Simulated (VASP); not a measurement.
**P: single point with r2SCAN**

System: P, a slab with vacuum.

```xyz
4
Lattice="3.7763 0.0000 0.0000 0.0000 40.0856 0.0000 0.0000 0.0000 4.6321" Properties=species:S:1:pos:R:3 pbc="T T T"
P     0.0000   38.8935    2.7429
P     0.0000    1.1921    1.8892
P     1.8881    1.1921    0.4268
P     1.8881   38.8935    4.2052
```

This cell differs from its parent crystal: strain +0.1500 x Voigt [1, 1, 0, 0, 0, 0].

| Item | Value |
| --- | --- |
| Program | VASP 6.6.1 |
| Task | single point |
| Functional | r2SCAN |
| Potentials or basis | VASP PAW PBE potentials, release 64 (P) |
| Cutoff | 520 eV |
| k mesh | 8 × 1 × 6 |
| Occupations | gaussian, width 0.05 eV |
| Spin | no spin polarisation |
| Dipole correction | no |
| Further INCAR settings | ALGO = Normal; EDIFF = 1e-06; NBANDS = 18 |

| Item | Value |
| --- | --- |
| Largest force | 1.531 eV/Å |
| Band gap on the k mesh | 0.46 eV (least direct gap 0.66 eV) |

Forces on the atoms (eV/Å):
```
P    0.000  1.531  0.027
P    0.000 -1.531 -0.027
P    0.000 -1.531  0.027
P    0.000  1.531 -0.027
```

Levels at points of the mesh, in eV from the valence-band top:
```tsv
k point	band 7	band 8	band 9	band 10	band 11	band 12	band 13	band 14
(0.00, 0.00, 0.00)	-3.20	-2.76	-1.24	0.00	0.66	0.90	1.35	3.13
(0.50, 0.00, 0.00)	-2.33	-2.33	-1.83	-1.83	1.50	1.50	2.62	2.62
(0.00, 0.00, 0.50)	-2.70	-2.70	-0.92	-0.92	0.82	0.82	2.93	2.93
(0.50, 0.00, 0.50)	-4.13	-4.13	-1.35	-1.35	1.90	1.90	4.58	4.58
```

It took 50 min on 1 thread of Oxide Virtual Turin-like Processor, with other jobs on the host, peak memory 0.75 GiB.

Caveat: the cell differs from its parent crystal (strain +0.1500 x Voigt [1, 1, 0, 0, 0, 0]); there is no dipole correction, which matters where the two faces differ; the PAW data sets were made with another functional, which shifts forces and pressure a little.
